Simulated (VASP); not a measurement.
Here is a VASP 6.6.1 calculation.

Contents of INCAR:

```
PREC = Accurate
ENCUT = 500
EDIFF = 1E-6
ISMEAR = 0
SIGMA = 0.1
LREAL = F
LASPH = T
NELM = 200
ALGO = Normal
ISIF = 2
LWAVE = F
LCHARG = F
LNONCOLLINEAR = T
MAGMOM = 0 0 0
LORBIT = 11
LSORBIT = T
GGA_COMPAT = F
LORBMOM = T
GGA = PS
NBANDS = 25
```

Contents of KPOINTS:

```
regular mesh
0
Gamma
  16 16 16
```

The input POSCAR:

```
Pb
1.0
    0.0000000000      2.4173976584      2.4173976584
    2.4173976584      0.0000000000      2.4173976584
    2.4173976584      2.4173976584      0.0000000000
Pb
1
Direct
    0.0000000000      0.0000000000      0.0000000000
```

Potentials or basis: VASP PAW PBE potentials, release 64 (Pb_d).

The run is started by

```sh
$ cat potpaw_PBE.64/Pb_d/POTCAR > POTCAR
$ mpirun -np 1 vasp_ncl > vasp.out
```

(1) Predict the pressure.

(2) Estimate the net moment.

Results:

(1) 2.9 GPa.

(2) 0.00 μB per cell.

Caveat: the PAW data sets were made with another functional, which shifts forces and pressure a little.

Run time: the PBEsol single point with spin-orbit coupling behind this needed 2.1 min of wall time on one MPI rank of virtual AMD Turin. The host was shared, so the time is rough.
